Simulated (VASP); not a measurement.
A run of VASP 6.6.1 is set up as follows.

File INCAR:

```
ALGO = Normal
EDIFF = 1E-6
ENCUT = 500
GGA = PE
GGA_COMPAT = F
ISIF = 2
ISMEAR = 0
LASPH = T
LCHARG = F
LMAXMIX = 6
LREAL = F
LWAVE = F
NBANDS = 39
NELM = 200
PREC = Accurate
SIGMA = 0.1
```

File KPOINTS:

```
k-points
0
Gamma
  4 4 4
```

Contents of POSCAR:

```
LaS3
1.0
    4.6572304346     -0.2666988920     -0.0812658195
    0.9060046141      5.8541112382      0.2320120439
   -0.0633380065      0.7176560659      7.5663672193
La S
2 6
Direct
    0.0756896313      0.2168184531      0.6580810200
    0.6936594630      0.6598321629      0.1775636646
    0.5590776661      0.2475251004      0.4219073435
    0.8432823401      0.1544655816      0.0498327788
    0.1585460647      0.8350385269      0.9469276360
    0.8685440509      0.8983737777      0.4572277785
    0.5827666334      0.3884716462      0.8673024267
    0.2184341505      0.5994747513      0.4211573520
```

Potentials or basis: VASP PAW PBE potentials, release 64 (La, S).

Run with:

```console
$ cat potpaw_PBE.64/La/POTCAR potpaw_PBE.64/S/POTCAR > POTCAR
$ mpirun -np 1 vasp_std > vasp.out
```

Question: What does it give for the band gap on the k mesh?

Answer: Zero (band 29 reaches 5.98 eV, above the bottom of band 30 at 4.47 eV).

Question: Estimate the largest force.

Answer: 0.089 eV/Å.

Question: Predict the pressure.

Answer: -0.2 GPa.

Stress tensor (GPa, compression positive):
```
-0.18  0.03 -0.05
 0.03 -0.13  0.06
-0.05  0.06 -0.17
```

Caveat: spin-orbit coupling is left out, which moves the levels of the heavy elements.

Run time: the PBE single point behind this (8 atoms in its input) needed 3.1 min (wall time) on one MPI rank of Intel Xeon 6975P-C (Granite Rapids). The host was shared with other jobs.
